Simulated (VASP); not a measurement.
## AgI: single point with PBE

AgI, a wire with vacuum:

```
Ag I
1.0
    11.30000    0.00000    0.00000
     0.00000    9.30000    0.00000
     0.00000    0.00000    2.73926
Ag I
1 1
Cartesian
  4.4871 4.6500 0.0000
  6.8129 4.6500 1.3696
```

```
Program             : VASP 6.6.1
Task                : single point
Functional          : PBE
Potentials or basis : VASP PAW PBE potentials, release 64 (Ag, I)
Cutoff              : 400 eV
k mesh              : 1 × 1 × 23
Occupations         : gaussian, width 0.05 eV
Spin                : collinear spin, ferromagnetic start
Starting moments    : [0.5, 0.5] μB
```

The largest force is 1.511 eV/Å, the band gap on the k mesh is 0.19 eV, direct and the net moment is 0.00 μB per cell. The valence electrons inside the program's atomic spheres are Ag 9.86; I 4.36.

Forces on the atoms (eV/Å):
```
Ag  -1.511  0.000  0.000
I    1.511  0.000  0.000
```

Levels at points of the mesh, in eV from the valence-band top:
Spin up:
```
           k point  band 7  band 8  band 9  band 10  band 11  band 12
(0.00, 0.00, 0.00)   -3.44   -3.34   -0.44     2.41     3.36     3.96
```
Spin down:
```
           k point  band 6  band 7  band 8  band 9  band 10  band 11  band 12  band 13
(0.00, 0.00, 0.00)   -3.68   -3.44   -3.34   -0.44     2.41     3.36     3.96     4.15
```

Run time: 100 s on 1 thread of Intel(R) Xeon(R) 6975P-C (Granite Rapids), on a shared host, peak memory 0.36 GiB.

Caveat: spin-orbit coupling is left out, which moves the levels of the heavy elements.
